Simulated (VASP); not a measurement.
Input of a VASP 6.6.1 run:

The input INCAR:

```
SYSTEM = InP
PREC = Accurate
ENCUT = 500
EDIFF = 1E-6
ISMEAR = 0
SIGMA = 0.05
LREAL = .FALSE.
LASPH = .TRUE.
NELM = 120
ALGO = Normal
ISIF = 2
LWAVE = .FALSE.
LCHARG = .TRUE.
LELF = .TRUE.
LVHAR = .TRUE.
NBANDS = 16
GGA_COMPAT = .FALSE.
```

KPOINTS

```
regular mesh
0
G
  4 4 4
  0 0 0
```

File POSCAR:

```
InP
1.0
    0.0512837500      2.9305000000      2.9305000000
    2.9817837500      0.0000000000      2.9817837500
    2.9305000000      2.9305000000      0.0512837500
In P
1 1
Direct
    0.0000000000      0.0000000000      0.0000000000
    0.7500000000      0.7500000000      0.7500000000
```

Potentials or basis: VASP PAW LDA potentials, release 64 (In_d, P).

Command:

```sh
$ cat potpaw_LDA.64/In_d/POTCAR potpaw_LDA.64/P/POTCAR > POTCAR
$ mpirun -np 1 vasp_std > vasp.out
```

(1) Estimate the largest force.

(2) What does it give for the band gap on the k mesh?

(3) Estimate the pressure.

## Answers

(1) 0.260 eV/Å.

(2) 0.43 eV, direct.

(3) -0.9 GPa.

Caveat: the k points lie up to 0.47 Å⁻¹ apart; the cell differs from its parent crystal (strain +0.0350 x Voigt [0, 0, 0, 0, 1, 0]); spin-orbit coupling is left out, which moves the levels of the heavy elements.

Timing: the LDA single point behind this (2 atoms in its input) took 8.9 s (wall time) on one MPI rank of Intel Xeon 6975P-C (Granite Rapids). The host was shared with other jobs.
